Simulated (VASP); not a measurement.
Crystal: TiS2.

```
CELL_PARAMETERS angstrom
3.64514 0.00000 0.00000
-1.82257 3.15678 0.00000
0.00000 0.00000 6.54150
ATOMIC_POSITIONS crystal
Ti 0.00000 0.00000 0.00000
S 0.33333 0.66667 0.78034
S 0.66667 0.33333 0.21966
```

- Program: VASP 6.6.1
- Task: relaxation of cell and atoms
- Functional: revPBE
- Potentials or basis: VASP PAW PBE potentials, release 64 (Ti_sv, S)
- Cutoff: 500 eV
- k mesh: 6 × 6 × 3
- Occupations: fermi-dirac, width 0.1 eV
- Spin: no spin polarisation

At the start: pressure -7.8 GPa; volume 25.09 Å³/atom.

Problem. How do energy, volume and symmetry change on relaxing?

Solution. Over 26 steps the energy falls by 96.7 meV/atom and the volume is 25.85 Å³/atom (+3.0 %); space group P-3m1 (No. 164, to 0.1 Å) before and after.

The path:
| step | energy change (eV) | largest force (eV/Å) | pressure (GPa) | volume (Å³) |
| --- | --- | --- | --- | --- |
| 1 | 0.0000 | 0.9792 | -7.78 | 75.27 |
| 2 | -0.1075 | 1.3293 | 8.32 | 62.75 |
| 3 | -0.2453 | 0.1989 | 0.00 | 67.66 |
| 4 | -0.2453 | 0.2280 | 0.21 | 67.51 |
| 5 | -0.2629 | 0.0844 | 0.22 | 67.24 |
| 6 | -0.2692 | 0.0787 | 0.20 | 66.93 |
| 7 | -0.2692 | 0.0698 | 0.20 | 66.94 |
| 8 | -0.2701 | 0.0895 | 0.04 | 67.24 |
| 9 | -0.2721 | 0.1466 | -0.42 | 68.12 |
| 10 | -0.2722 | 0.2544 | -1.26 | 69.91 |
| 11 | -0.2728 | 0.1971 | -0.82 | 68.97 |
| 12 | -0.2730 | 0.1954 | -0.81 | 69.01 |
| 13 | -0.2735 | 0.1898 | -0.79 | 69.11 |
| 14 | -0.2746 | 0.1787 | -0.74 | 69.31 |
| 15 | -0.2767 | 0.1555 | -0.67 | 69.71 |
| 16 | -0.2803 | 0.1072 | -0.50 | 70.52 |
| 17 | -0.2851 | 0.0011 | -0.11 | 72.13 |
| 18 | -0.2836 | 0.2507 | 0.83 | 75.36 |
| 19 | -0.2860 | 0.1384 | 0.43 | 73.80 |
| 20 | -0.2878 | 0.0957 | 0.17 | 75.03 |
| 21 | -0.2889 | 0.0340 | -0.18 | 77.02 |
| 22 | -0.2889 | 0.0257 | -0.22 | 77.30 |
| 23 | -0.2896 | 0.0285 | -0.09 | 77.34 |
| 24 | -0.2899 | 0.0335 | 0.13 | 77.41 |
| 25 | -0.2900 | 0.0333 | 0.10 | 77.40 |
| 26 | -0.2900 | 0.0030 | -0.05 | 77.54 |

Final structure:
```
Ti S
1.0
     3.44000    0.00000    0.00000
    -1.72000    2.97913    0.00000
     0.00000    0.00000    7.56665
Ti S
1 2
Direct
  0.00000 0.00000 0.00000
  0.33333 0.66667 0.81177
  0.66667 0.33333 0.18823
```

Caveat: a cell axis changed by over 15 % at a fixed basis, so the end point is rough; the PAW data sets were made with another functional, which shifts forces and pressure a little; this functional lacks dispersion, which binds layers or chains, so the pressure and a relaxed spacing across them are unreliable.

The revPBE cell relaxation behind this (3 atoms in its input) took 4.4 min (wall time) on one MPI rank of Intel Xeon Platinum 8488C (Sapphire Rapids). The command was `mpirun -np 1 vasp_std > vasp.out`. The host was shared with other jobs, which can slow a run.
